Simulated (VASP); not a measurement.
# MnS (Fm-3m) in VASP: single point with r2SCAN

Aim: the single point of MnS with r2SCAN.

Everything below comes from runs of VASP 6.6.1. Logs are shortened: lines on timing, memory, paths and dates and some standing lists are left out, and cuts for length are marked.

### 1 The cell of the first run

The structure is cubic, space group Fm-3m (No. 225). The conventional cell has a = 5.209 Å, b = 5.209 Å, c = 5.209 Å, α = 90.00°, β = 90.00°, γ = 90.00°. Within 3.4 Å of Mn (site symmetry m-3m) lie 6 S at 2.60 Å. S (site symmetry m-3m) has 6 Mn at 2.60 Å within 3.4 Å.

### 2 Single point, r2SCAN, collinear spin, ferromagnetic start

POSCAR reads:

```
MnS
1.0
    0.0000000000      2.6045000000      2.6045000000
    2.6045000000      0.0000000000      2.6045000000
    2.6045000000      2.6045000000      0.0000000000
Mn S
1 1
Direct
    0.0000000000      0.0000000000      0.0000000000
    0.5000000000      0.5000000000      0.5000000000
```

INCAR.step1 reads:

```
ALGO = Normal
EDIFF = 1E-5
ENCUT = 550
GGA = PE
GGA_COMPAT = F
ISMEAR = 0
ISPIN = 2
LASPH = T
LCHARG = F
LMAXMIX = 4
LREAL = F
LWAVE = T
MAGMOM = 4 0
NBANDS = 20
NELM = 200
PREC = Accurate
SIGMA = 0.1
```

INCAR.step2 reads:

```
ALGO = Normal
EDIFF = 1E-6
ENCUT = 550
GGA_COMPAT = F
ISIF = 2
ISMEAR = 0
ISPIN = 2
ISTART = 1
LASPH = T
LCHARG = F
LMAXMIX = 4
LMIXTAU = T
LORBIT = 11
LREAL = F
LWAVE = F
MAGMOM = 4 0
METAGGA = R2SCAN
NBANDS = 20
NELM = 200
PREC = Accurate
SIGMA = 0.1
```

KPOINTS reads:

```
k-points
0
Gamma
  6 6 6
```

Potentials or basis: VASP PAW PBE potentials, release 64 (Mn_pv, S).

Started as:

```sh
cat potpaw_PBE.64/Mn_pv/POTCAR potpaw_PBE.64/S/POTCAR > POTCAR
cp INCAR.step1 INCAR
mpirun -np 1 vasp_std > vasp.out
cp INCAR.step2 INCAR
mpirun -np 1 vasp_std > vasp.out
```

OUTCAR:

```text
EDIFF = 1E-6
   ENCUT = 550
   ISIF = 2
   ISMEAR = 0
   ISPIN = 2
   ISTART = 1
   LASPH = T
   LORBIT = 11
   LREAL = F
   METAGGA = R2SCAN
   NELM = 200
   PREC = Accurate

 ion  position               nearest neighbor table
   1  0.000  0.000  0.000-   2 2.60   2 2.60   2 2.60   2 2.60   2 2.60   2 2.60
   2  0.500  0.500  0.500-   1 2.60   1 2.60   1 2.60   1 2.60   1 2.60   1 2.60

  LATTYP: Found a face centered cubic cell.
 ALAT       =     5.2090000000

  Lattice vectors:

 A1 = (   0.0000000000,   2.6045000000,   2.6045000000)
 A2 = (   2.6045000000,   0.0000000000,   2.6045000000)
 A3 = (   2.6045000000,   2.6045000000,   0.0000000000)

Analysis of symmetry for initial positions (statically):
=====================================================================
 Subroutine PRICEL returns:
 Original cell was already a primitive cell.

 Routine SETGRP: Setting up the symmetry group for a
 face centered cubic supercell.

 Subroutine GETGRP returns: Found 48 space group operations
 (whereof 48 operations were pure point group operations)
 out of a pool of 48 trial point group operations.

The static configuration has the point symmetry O_h .

Analysis of symmetry for dynamics (positions and initial velocities):
=====================================================================
 Subroutine PRICEL returns:
 Original cell was already a primitive cell.

 Routine SETGRP: Setting up the symmetry group for a
 face centered cubic supercell.

 Subroutine GETGRP returns: Found 48 space group operations
 (whereof 48 operations were pure point group operations)
 out of a pool of 48 trial point group operations.

The dynamic configuration has the point symmetry O_h .

Analysis of structural, dynamic, and magnetic symmetry:
=====================================================================
 Subroutine PRICEL returns:
 Original cell was already a primitive cell.

 Routine SETGRP: Setting up the symmetry group for a
 face centered cubic supercell.

 Subroutine GETGRP returns: Found 48 space group operations
 (whereof 48 operations were pure point group operations)
 out of a pool of 48 trial point group operations.

The overall configuration has the point symmetry O_h .

 Subroutine INISYM returns: Found 48 space group operations
 (whereof 48 operations are pure point group operations),
 and found     1 'primitive' translations

----------------------------------------------------------------------------------------

                                     Primitive cell

  volume of cell :      35.3348

  direct lattice vectors                    reciprocal lattice vectors
     0.000000000  2.604500000  2.604500000    -0.191975427  0.191975427  0.191975427
     2.604500000  0.000000000  2.604500000     0.191975427 -0.191975427  0.191975427
     2.604500000  2.604500000  0.000000000     0.191975427  0.191975427 -0.191975427

  length of vectors
     3.683319223  3.683319223  3.683319223     0.332511194  0.332511194  0.332511194

  position of ions in fractional coordinates (direct lattice)
     0.000000000  0.000000000  0.000000000
     0.500000000  0.500000000  0.500000000

  ion indices of the primitive-cell ions
   primitive index   ion index
                 1           1
                 2           2

----------------------------------------------------------------------------------------

 KPOINTS: k-points

Automatic generation of k-mesh.
 Grid dimensions read from file:
 generate k-points for:    6    6    6

 Generating k-lattice:

  Cartesian coordinates                     Fractional coordinates (reciprocal lattice)
    -0.031995905  0.031995905  0.031995905     0.166666667  0.000000000  0.000000000
     0.031995905 -0.031995905  0.031995905     0.000000000  0.166666667  0.000000000
     0.031995905  0.031995905 -0.031995905     0.000000000  0.000000000  0.166666667

  Length of vectors
     0.055418532  0.055418532  0.055418532

  Shift w.r.t. Gamma in fractional coordinates (k-lattice)
     0.000000000  0.000000000  0.000000000

 Subroutine IBZKPT returns following result:
 ===========================================

 Found     16 irreducible k-points:

 Following reciprocal coordinates:
            Coordinates               Weight
  0.000000  0.000000  0.000000      1.000000
  0.166667  0.000000  0.000000      8.000000
  0.333333  0.000000  0.000000      8.000000
  0.500000  0.000000  0.000000      4.000000
  0.166667  0.166667  0.000000      6.000000
  0.333333  0.166667  0.000000     24.000000
[... 8 lines left out ...]
 -0.333333  0.333333  0.166667     24.000000
 -0.333333  0.500000  0.166667     12.000000
   k-points           NKPTS =     16   k-points in BZ     NKDIM =     16   number of bands    NBANDS=     20
   number of dos      NEDOS =    301   number of ions     NIONS =      2
   total plane-waves  NPLWV =  21952
   dimension x,y,z NGX =    28 NGY =   28 NGZ =   28
   dimension x,y,z NGXF=    56 NGYF=   56 NGZF=   56
   ions per type =               1   1
   NGX,Y,Z   is equivalent  to a cutoff of  12.64, 12.64, 12.64 a.u.
   NGXF,Y,Z  is equivalent  to a cutoff of  25.28, 25.28, 25.28 a.u.
 SYSTEM =  unknown system
   PREC   = accura    normal or accurate (medium, high low for compatibility)
   ISTART =      1    job   : 0-new  1-cont  2-samecut
   ICHARG =      0    charge: 1-file 2-atom 10-const
   ISPIN  =      2    spin polarized calculation?
   LNONCOLLINEAR =      F non collinear calculations
   LSORBIT =      F    spin-orbit coupling
   LASPH  =      T    aspherical Exc in radial PAW
   ENCUT  =  550.0 eV  40.42 Ry    6.36 a.u.   7.04  7.04  7.04*2*pi/ulx,y,z
   NELM   =    200;   NELMIN=  2; NELMDL=  0     # of ELM steps
   EDIFF  = 0.1E-05   stopping-criterion for ELM
   LREAL  =      F    real-space projection
   EDIFFG = 0.1E-04   stopping-criterion for IOM
   NSW    =      0    number of steps for IOM
   IBRION =     -1    ionic relax: 0-MD 1-quasi-New 2-CG
   NFREE  =      0    steps in history (QN), initial steepest desc. (CG)
   ISIF   =      2    stress and relaxation
   ISYM   =      2    0-nonsym 1-usesym 2-fastsym
   POTIM  = 0.5000    time-step for ionic-motion
   TEBEG  =    0.0;   TEEND  =   0.0 temperature during run
   PSTRESS=    0.0 pullay stress
   NELECT =      19.0000    total number of electrons
   NUPDOWN=      -1.0000    fix difference up-down
   EMIN   =  10.00;   EMAX   =-10.00  energy-range for DOS
   EFERMI =   0.00;   METHOD = LEGACY
   ISMEAR =     0;   SIGMA  =   0.10  broadening in eV -4-tet -1-fermi 0-gaus
   EFERMI_NEDOS =   21; number of points for ismear=-14 and -15
   IALGO  =     38    algorithm
   IMIX   =      4    mixing-type and parameters
     AMIX     =   0.40;   BMIX     =  1.00
     AMIX_MAG =   1.60;   BMIX_MAG =  1.00
  volume/ion in A,a.u.               =      17.67       119.23
  Fermi-wavevector in a.u.,A,eV,Ry     =   1.331246  2.515690 24.112464  1.772216
  Thomas-Fermi vector in A             =   2.460272
   LORBIT       =     11    0 simple, 1 ext, 2 COOP (PROOUT), +10 PAW based schemes
   METAGGA = R2SCAN    functional components
   LHFCALC =     F    Hartree Fock is set to
   AEXX    =    0.0000 exact exchange contribution
   IVDW    =     0    specifies the selected vdW correction
   LEPSILON=     F    determine dielectric tensor
   LRPA    =     F    only Hartree local field effects (RPA)
 spin polarized calculation
 Gauss-broadening in eV      SIGMA  =   0.10
  energy-cutoff  :      550.00
  volume of cell :       35.33
 maximum number of plane-waves:      1056
   NGX = 15   NGY = 15   NGZ = 15

 number of electron      18.9999989 magnetization       4.9647823

 Free energy of the ion-electron system (eV)
  ---------------------------------------------------
  ext. energy  EPLUGINS =         0.00000000
  ---------------------------------------------------
  free energy    TOTEN  =       -24.87460818 eV

  energy without entropy =      -24.87288636  energy(sigma->0) =      -24.87374727

 E-fermi :   6.6823     XC(G=0): -11.2156

 val. band max:        6.6710747621   @ k =   0.5000   0.0000   0.0000
 cond. band min:       6.7605173491   @ k =   0.3333   0.3333   0.0000
 fundamental gap:      0.0894425870
 Fermi energy:         6.6823358580

 spin component 1

 k-point     1 :       0.0000    0.0000    0.0000
  band No.  band energies     occupation
      1     -46.6167      1.00000
      2     -46.6167      1.00000
      3     -46.6167      1.00000
      4      -8.6027      1.00000
      5       2.5925      1.00000
      6       2.5925      1.00000
[... 12 lines left out ...]
     19      18.7673      0.00000
     20      19.3302      0.00000
[... 323 lines left out ...]
 k-point    16 :      -0.3333    0.5000    0.1667
  band No.  band energies     occupation
      1     -46.6226      1.00000
      2     -46.6207      1.00000
      3     -46.6197      1.00000
      4      -7.0407      1.00000
      5       0.7234      1.00000
      6       1.3659      1.00000
[... 12 lines left out ...]
     19      21.3237      0.00000
     20      23.1362      0.00000
 Fermi energy:         6.6823358580

 spin component 2

 k-point     1 :       0.0000    0.0000    0.0000
  band No.  band energies     occupation
      1     -40.3736      1.00000
      2     -40.3735      1.00000
      3     -40.3735      1.00000
      4      -8.2497      1.00000
      5       4.9242      1.00000
      6       4.9242      1.00000
[... 12 lines left out ...]
     19      20.1988      0.00000
     20      21.6540      0.00000
[... 323 lines left out ...]
 k-point    16 :      -0.3333    0.5000    0.1667
  band No.  band energies     occupation
      1     -40.3827      1.00000
      2     -40.3796      1.00000
      3     -40.3782      1.00000
      4      -6.6564      1.00000
      5       1.2495      1.00000
      6       2.3436      1.00000
[... 12 lines left out ...]
     19      22.1915      0.00000
     20      24.1716      0.00000

------------------------ aborting loop because EDIFF is reached ----------------------------------------

  FORCE on cell =-STRESS in cart. coord.  units (eV):
  Direction    XX          YY          ZZ          XY          YZ          ZX
  --------------------------------------------------------------------------------------
  -------------------------------------------------------------------------------------
  Total        0.0561077      0.0561077      0.0561077      0.0000000      0.0000000      0.0000000
  in kB        2.5440749      2.5440749      2.5440749      0.0000000      0.0000000      0.0000000
  external PRESSURE =       2.5440749 kB  Pullay stress =       0.0000000 kB

 VOLUME and BASIS-vectors are now :
 -----------------------------------------------------------------------------
  energy-cutoff  :      550.00
  volume of cell :       35.33
      direct lattice vectors                 reciprocal lattice vectors
     0.000000000  2.604500000  2.604500000    -0.191975427  0.191975427  0.191975427
     2.604500000  0.000000000  2.604500000     0.191975427 -0.191975427  0.191975427
     2.604500000  2.604500000  0.000000000     0.191975427  0.191975427 -0.191975427

 POSITION                                       TOTAL-FORCE (eV/Angst)
 -----------------------------------------------------------------------------------
      0.00000      0.00000      0.00000         0.000000     -0.000000     -0.000000
      2.60450      2.60450      2.60450         0.000000      0.000000      0.000000
 -----------------------------------------------------------------------------------
    total drift:                               -0.000000      0.000000      0.000000

  FREE ENERGIE OF THE ION-ELECTRON SYSTEM (eV)
  ---------------------------------------------------
  free  energy   TOTEN  =       -24.8746081759 eV

  energy  without entropy=      -24.8728863591  energy(sigma->0) =      -24.87374727

 total charge

# of ion       s       p       d       tot
------------------------------------------
    1        0.219   6.161   4.899  11.279
    2        1.310   2.478   0.000   3.788
--------------------------------------------------
tot          1.529   8.639   4.899  15.067

 magnetization (x)

# of ion       s       p       d       tot
------------------------------------------
    1        0.050   0.037   4.401   4.488
    2        0.029   0.106   0.000   0.136
--------------------------------------------------
tot          0.080   0.143   4.401   4.624
```

Run time: 97 s. Hardware: 1 thread of Intel Xeon 8481C, shared host; peak memory 0.19 GiB.

What came out:

```yaml
Free_energy: -24.8746 eV
Pressure: 0.3 GPa
Band_gap_on_the_k_mesh: zero (filled and empty bands overlap)
Net_moment: 4.96 μB per cell
Site_moments: Mn +4.49; S +0.14 μB
Valence_electrons_inside_the_program's_atomic_spheres: Mn 11.28; S 3.79
```

Caveat: the PAW data sets were made with another functional, which shifts forces and pressure a little; a cell with one magnetic atom can't hold antiferromagnetic order, which such compounds often take; semilocal functionals often make such compounds metallic where correlation or magnetic order opens a gap, which also shifts bond lengths.

The gap in the log of VASP goes by the Fermi energy; the results here count the filled bands.